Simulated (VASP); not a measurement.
The system is Ir.

```xyz
2
Lattice="12.2385 0.0000 0.0000 0.0000 2.2334 0.0000 0.0000 0.0000 7.1930" Properties=species:S:1:pos:R:3 pbc="T T T"
Ir    3.0596    0.0000    1.1796
Ir    9.1788    0.0000    6.0134
```

Base run:

```yaml
Program: VASP 6.6.1
Functional: PBEsol
Dispersion: D4
Potentials_or_basis: VASP PAW PBE potentials, release 64 (Ir)
Cutoff: 500 eV
k_mesh: 2 × 8 × 3
Occupations: methfessel-paxton, width 0.3 eV
Spin: no spin polarisation
```

Its results: band gap on the k mesh zero (bands 9 and 10 overlap by 3.06 eV); pressure 0.9 GPa; largest force 0.004 eV/Å.

**Question.** The run is repeated on the same cell with these changes: k mesh from 2 × 8 × 3 to 1 × 5 × 2. What comes out?

**Answer.** Band gap on the k mesh zero (bands 9 and 10 overlap by 3.60 eV); pressure -0.2 GPa; largest force 0.003 eV/Å.

Caveats: some runs use coarse meshes; the PAW data sets were made with another functional, which shifts forces and pressure a little; spin-orbit coupling is left out, which moves the levels of the heavy elements.

Of two timed runs behind this (PBEsol+D4 single point; inputs of 2 atoms), the shorter took 13 s of wall time and the longer 21 s, on one MPI rank of Intel Xeon 8481C. Launch command: `mpirun -np 1 vasp_std > vasp.out`. The hosts were shared with other jobs.
